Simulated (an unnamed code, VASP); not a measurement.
Te: VASP beside the unnamed code

INCAR

```
SYSTEM = Te
PREC = Accurate
ENCUT = 520
EDIFF = 1E-6
ISMEAR = 0
SIGMA = 0.15
LREAL = .FALSE.
LASPH = .TRUE.
NELM = 80
ALGO = Normal
ISIF = 2
LWAVE = .FALSE.
LCHARG = .FALSE.
GGA = PS
NBANDS = 9
```

File KPOINTS:

```
regular mesh
0
G
  15 15 15
  0 0 0
```

The input POSCAR:

```
Te
1.0
    2.2295356780      1.2872230239      1.9071448189
   -2.2295356780      1.2872230239      1.9071448189
    0.0000000000     -2.5744460476      1.9071448190
Te
1
Direct
    0.5000000000      0.5000000000      0.5000000000
```

Input for the unnamed code:

```yaml
crystal:
  lattice:
    - [2.229535678, 1.2872230239, 1.9071448189]
    - [-2.229535678, 1.2872230239, 1.9071448189]
    - [0.0, -2.5744460476, 1.907144819]
  atoms:
    - { symbol: Te, position: [0.5, 0.5, 0.5] }
basis:
  ecutwfc: 420
kpoints:
  mp_grid: { grid: [15, 15, 15] }
hamiltonian:
  xc: pbesol
  pseudopotentials: { kind: paw }
scf:
  occupations: { method: gaussian, width: 0.15 }
output:
  forces: true
  stress: true
  eigenvalues: true
```

Alike in both runs: task single point; functional PBEsol; k mesh 15 × 15 × 15; occupations gaussian, width 0.15 eV; no spin polarisation.

|  | VASP | unnamed code |
| --- | --- | --- |
| version | VASP 6.6.1 | unnamed code |
| potentials or method | VASP PAW PBE potentials, release 64 (Te) | scalar-relativistic, plane waves, PAW |
| plane-wave cutoff (eV) | 520 | 420 |
| valence electrons in the cell | 6 | 16 |

```csv
,VASP,unnamed code,unnamed code less VASP
gap on the k mesh at the Fermi level (eV),none,none,-
pressure (GPa),-2.7,-2.7,-0.01
"traceless stress, the component that is largest in VASP (GPa)",-0.25,-0.26,-0.006
```

VASP's potentials were made for PBE, not for PBEsol. A gap of «none» marks a metal or a gap that the smearing closes. VASP's potentials hold 6 valence electrons a cell and the unnamed code's 16, so a difference there can come from the potentials and not from the codes.

Neither program's run includes spin-orbit coupling.

Cost of the runs:

- unnamed code: 12 s of wall time on 1 thread of an Arm Neoverse N1, started by `dft run input.yaml --threads 1 --pin off --max-ram 2048MiB --backend cpu --events-out ev --progress --plain --runs-dir out`.

Each time is that of a single run on a host shared with other jobs, which can slow it. A run may also have computed things that aren't shown. The unnamed code was a development build.
